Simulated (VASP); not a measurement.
Wanted: the native input for a VASP 6.6.1 run.

```
Task                   : single point
Functional             : PBEsol
Potentials or basis    : VASP PAW PBE potentials, release 64 (Si)
Cutoff                 : 500 eV
k mesh                 : 10 × 10 × 10
Occupations            : gaussian, width 0.01 eV
Spin                   : non-collinear spin, zero start, spin-orbit coupling
Starting moments       : [[0.0, 0.0, 0.0], [0.0, 0.0, 0.0]] μB
Dipole correction      : no
Further INCAR settings : ALGO = Normal; EDIFF = 1e-06; NBANDS = 20
```

The structure of Si lies in POSCAR:

```
Si
1.0
    0.0000000000      2.7439987351      2.6951656508
    2.7439987351      0.0000000000      2.6951656508
    2.7439987351      2.7439987351      0.0000000000
Si
2
Direct
    0.0000000000      0.0000000000      0.0000000000
    0.2500000000      0.2500000000      0.2500000000
```

These files were run (other wordings do the same):

INCAR

```
SYSTEM = Si
  PREC = Accurate
  ENCUT = 500
  EDIFF = 1E-6
  ISMEAR = 0
  SIGMA = 0.01
  LREAL = .FALSE.
  LASPH = .TRUE.
  NELM = 200
  ALGO = Normal
  ISIF = 2
  LWAVE = .FALSE.
  LCHARG = .TRUE.
  MAGMOM = 0 0 0 0 0 0
  LORBIT = 11
  LSORBIT = .TRUE.
  GGA_COMPAT = .FALSE.
  LORBMOM = .TRUE.
  GGA = PS
  LVHAR = .TRUE.
  NBANDS = 20
```

KPOINTS

```
regular mesh
0
G
  10 10 10
  0 0 0
```

Potentials or basis: VASP PAW PBE potentials, release 64 (Si).

Command:

```console
$ cat potpaw_PBE.64/Si/POTCAR > POTCAR
$ mpirun -np 1 vasp_ncl > vasp.out
```

It gave:

* Pressure: -1.0 GPa
* Net moment: 0.00 μB per cell
* Valence electrons inside the program's atomic spheres: Si 1.68

Caveat: the PAW data sets were made with another functional, which shifts forces and pressure a little.

Run time: 3.3 min on 1 thread of Oxide Virtual Turin-like Processor (shared host), peak memory 0.26 GiB.
